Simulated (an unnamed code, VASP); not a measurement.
# Two plane-wave programs on Lu

```
CELL_PARAMETERS angstrom
2.92374 0.00000 0.00000
0.00000 2.92374 0.00000
0.00000 0.00000 2.92374
ATOMIC_POSITIONS crystal
Lu 0.00000 0.00000 0.00000
```

Alike in both runs: task single point; functional LDA; k mesh 12 × 12 × 12; occupations fermi-dirac, width 0.1 eV; no spin polarisation.

|  | VASP | unnamed code |
| --- | --- | --- |
| version | VASP 6.6.1 | unnamed code |
| potentials or method | VASP PAW PBE potentials, release 64 (Lu) | plane waves (420 eV) with PAW, scalar-relativistic |
| plane-wave cutoff (eV) | 520 | 420 |
| valence electrons in the cell | 25 | 25 |

```csv
,VASP,unnamed code,unnamed code less VASP
pressure (GPa),5.5,5.4,-0.06
```

VASP's potentials were made for PBE, not for LDA, and the unnamed code warns of the same on its side. LDA's correlation is that of Perdew and Zunger in VASP and of Perdew and Wang (1992) in the unnamed code.

Neither program's run includes spin-orbit coupling.
